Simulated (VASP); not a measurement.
# BP in VASP: single point with PBE

Aim: the single point of BP with PBE.

Everything below comes from runs of VASP 6.6.1. Logs are shortened: lines on timing, memory, paths and dates and some standing lists are left out, and cuts for length are marked.

## (1) The cell of the first run

The cell holds a slab with vacuum, 2 atoms: a = 3.213 Å, b = 3.213 Å, c = 18.600 Å, α = 90.00°, β = 90.00°, γ = 120.00°.

## (2) Single point, PBE

File INCAR:

```
SYSTEM = BP
PREC = Accurate ; ENCUT = 420
EDIFF = 1E-6 ; ISMEAR = 0
SIGMA = 0.04 ; LREAL = .False.
LASPH = .True. ; NELM = 120
ALGO = Normal ; ISIF = 2
LWAVE = .False. ; LCHARG = .False.
LDIPOL = .True. ; IDIPOL = 3
DIPOL = 0.5 0.5 0.629 ; GGA = PE
NBANDS = 11 ; GGA_COMPAT = .False.
NELMDL = -8
```

File KPOINTS:

```
regular mesh
0
Gamma
  12 12 1
  0 0 0
```

File POSCAR:

```
BP
1.0
    3.2128303409      0.0000000000      0.0000000000
   -1.6064151704      2.7823926933      0.0000000000
    0.0000000000      0.0000000000     18.6000000000
B P
1 1
Direct
    0.0000000000      0.0000000000      0.6288298412
    0.6666666667      0.3333333333      0.6287866077
```

Potentials or basis: VASP PAW PBE potentials, release 64 (B, P).

Launch:

```
> cat potpaw_PBE.64/B/POTCAR potpaw_PBE.64/P/POTCAR > POTCAR
> mpirun -np 1 vasp_std > vasp.out
```

OUTCAR:

```text
SYSTEM = BP
   PREC = Accurate
   ENCUT = 420
   EDIFF = 1E-6
   ISMEAR = 0
   LREAL = .False.
   LASPH = .True.
   NELM = 120
   ISIF = 2
   GGA = PE
   NELMDL = -8

 ion  position               nearest neighbor table
   1  0.000  0.000  0.629-   2 1.85   2 1.85   2 1.85
   2  0.667  0.333  0.629-   1 1.85   1 1.85   1 1.85

  LATTYP: Found a hexagonal cell.
 ALAT       =     3.2128303409
 C/A-ratio  =     5.7892879569

  Lattice vectors:

 A1 = (   3.2128303409,   0.0000000000,   0.0000000000)
 A2 = (  -1.6064151704,   2.7823926933,   0.0000000000)
 A3 = (   0.0000000000,   0.0000000000,  18.6000000000)

Analysis of symmetry for initial positions (statically):
=====================================================================
 Subroutine PRICEL returns:
 Original cell was already a primitive cell.

 Routine SETGRP: Setting up the symmetry group for a
 hexagonal supercell.

 Subroutine GETGRP returns: Found  6 space group operations
 (whereof  6 operations were pure point group operations)
 out of a pool of 24 trial point group operations.

The static configuration has the point symmetry C_3v.

Analysis of symmetry for dynamics (positions and initial velocities):
=====================================================================
 Subroutine PRICEL returns:
 Original cell was already a primitive cell.

 Routine SETGRP: Setting up the symmetry group for a
 hexagonal supercell.

 Subroutine GETGRP returns: Found  6 space group operations
 (whereof  6 operations were pure point group operations)
 out of a pool of 24 trial point group operations.

The dynamic configuration has the point symmetry C_3v.

 Subroutine INISYM returns: Found  6 space group operations
 (whereof  6 operations are pure point group operations),
 and found     1 'primitive' translations

----------------------------------------------------------------------------------------

                                     Primitive cell

  volume of cell :     166.2720

  direct lattice vectors                    reciprocal lattice vectors
     3.212830341  0.000000000  0.000000000     0.311252041  0.179701449  0.000000000
    -1.606415170  2.782392693  0.000000000     0.000000000  0.359402899  0.000000000
     0.000000000  0.000000000 18.600000000     0.000000000  0.000000000  0.053763441
[... 89 lines left out ...]
   NELECT =       8.0000    total number of electrons
   NUPDOWN=      -1.0000    fix difference up-down
   EMIN   =  10.00;   EMAX   =-10.00  energy-range for DOS
   EFERMI =   0.00;   METHOD = LEGACY
   ISMEAR =     0;   SIGMA  =   0.04  broadening in eV -4-tet -1-fermi 0-gaus
   EFERMI_NEDOS =   21; number of points for ismear=-14 and -15
   IALGO  =     38    algorithm
   IMIX   =      4    mixing-type and parameters
     AMIX     =   0.40;   BMIX     =  1.00
     AMIX_MAG =   1.60;   BMIX_MAG =  1.00
  volume/ion in A,a.u.               =      83.14       561.03
  Fermi-wavevector in a.u.,A,eV,Ry     =   0.595431  1.125202  4.823791  0.354539
  Thomas-Fermi vector in A             =   1.645394
   LORBIT       =      0    0 simple, 1 ext, 2 COOP (PROOUT), +10 PAW based schemes
   GGA     = PE    functional components
   LHFCALC =     F    Hartree Fock is set to
   AEXX    =    0.0000 exact exchange contribution
   IVDW    =     0    specifies the selected vdW correction
   LEPSILON=     F    determine dielectric tensor
   LRPA    =     F    only Hartree local field effects (RPA)
 non-spin polarized calculation
 Gauss-broadening in eV      SIGMA  =   0.04
  energy-cutoff  :      420.00
  volume of cell :      166.27
 maximum number of plane-waves:      3291
 NGX is ok and might be reduce to    24
   NGX = 11   NGY = 11   NGZ = 63

 dipolmoment           0.000000      0.000000     -0.000006 electrons x Angstroem

 number of electron       8.0000001 magnetization

 dipolmoment           0.000000      0.000000      0.000013 electrons x Angstroem

 Free energy of the ion-electron system (eV)
  ---------------------------------------------------
  ext. energy  EPLUGINS =         0.00000000
  ---------------------------------------------------
  free energy    TOTEN  =       -12.17115560 eV

  energy without entropy =      -12.17115560  energy(sigma->0) =      -12.17115560

 E-fermi :  -3.1781     XC(G=0):  -2.3074

 val. band max:       -3.4028428023   @ k =   0.3333   0.3333   0.0000
 cond. band min:      -2.4957603865   @ k =   0.3333   0.3333   0.0000
 fundamental gap:      0.9070824158
 Fermi energy:        -3.1780677374

 k-point     1 :       0.0000    0.0000    0.0000
  band No.  band energies     occupation
      1     -17.0733      2.00000
      2      -7.5363      2.00000
      3      -5.0448      2.00000
      4      -5.0448      2.00000
      5       0.3685      0.00000
      6       1.2672      0.00000
      7       1.2672      0.00000
      8       1.5267      0.00000
      9       1.8508      0.00000
     10       2.2528      0.00000
     11       3.1422      0.00000
[... 239 lines left out ...]
 k-point    19 :       0.3333    0.3333    0.0000
  band No.  band energies     occupation
      1     -13.6472      2.00000
      2     -11.2971      2.00000
      3      -9.6489      2.00000
      4      -3.4028      2.00000
      5      -2.4958      0.00000
      6       3.0000      0.00000
      7       3.8976      0.00000
      8       5.0939      0.00000
      9       6.1994      0.00000
     10       7.2165      0.00000
     11       7.3088      0.00000

------------------------ aborting loop because EDIFF is reached ----------------------------------------

 vacuum level on the upper side and lower side of the slab       (xc-potential included)        -0.197        -0.199

  FORCE on cell =-STRESS in cart. coord.  units (eV):
  Direction    XX          YY          ZZ          XY          YZ          ZX
  --------------------------------------------------------------------------------------
  -------------------------------------------------------------------------------------
  Total       -0.0080167     -0.0080167     -0.0042583     -0.0000000      0.0000000      0.0000000
  in kB       -0.0772479     -0.0772479     -0.0410326     -0.0000000      0.0000000      0.0000000
  external PRESSURE =      -0.0651761 kB  Pullay stress =       0.0000000 kB

 VOLUME and BASIS-vectors are now :
 -----------------------------------------------------------------------------
  energy-cutoff  :      420.00
  volume of cell :      166.27
      direct lattice vectors                 reciprocal lattice vectors
     3.212830341  0.000000000  0.000000000     0.311252041  0.179701449  0.000000000
    -1.606415170  2.782392693  0.000000000     0.000000000  0.359402899  0.000000000
     0.000000000  0.000000000 18.600000000     0.000000000  0.000000000  0.053763441

 POSITION                                       TOTAL-FORCE (eV/Angst)
 -----------------------------------------------------------------------------------
      0.00000      0.00000     11.69624        -0.000000     -0.000000     -0.002129
      1.60642      0.92746     11.69543         0.000000      0.000000      0.002129
 -----------------------------------------------------------------------------------
    total drift:                                0.000000      0.000000      0.000044

  FREE ENERGIE OF THE ION-ELECTRON SYSTEM (eV)
  ---------------------------------------------------
  free  energy   TOTEN  =       -12.1711555969 eV

  energy  without entropy=      -12.1711555969  energy(sigma->0) =      -12.17115560

 vacuum level on the upper side and lower side of the slab         1.615         1.612
```

Wall time 79 s (1 thread of Intel Xeon 8259CL, shared host); peak memory 0.25 GiB.

Results:

```yaml
Free_energy: -12.1712 eV
Band_gap_on_the_k_mesh: 0.91 eV
```

Forces in eV/Å, atoms in the order of the input:
```
B    0.000  0.000 -0.002
P    0.000  0.000  0.002
```
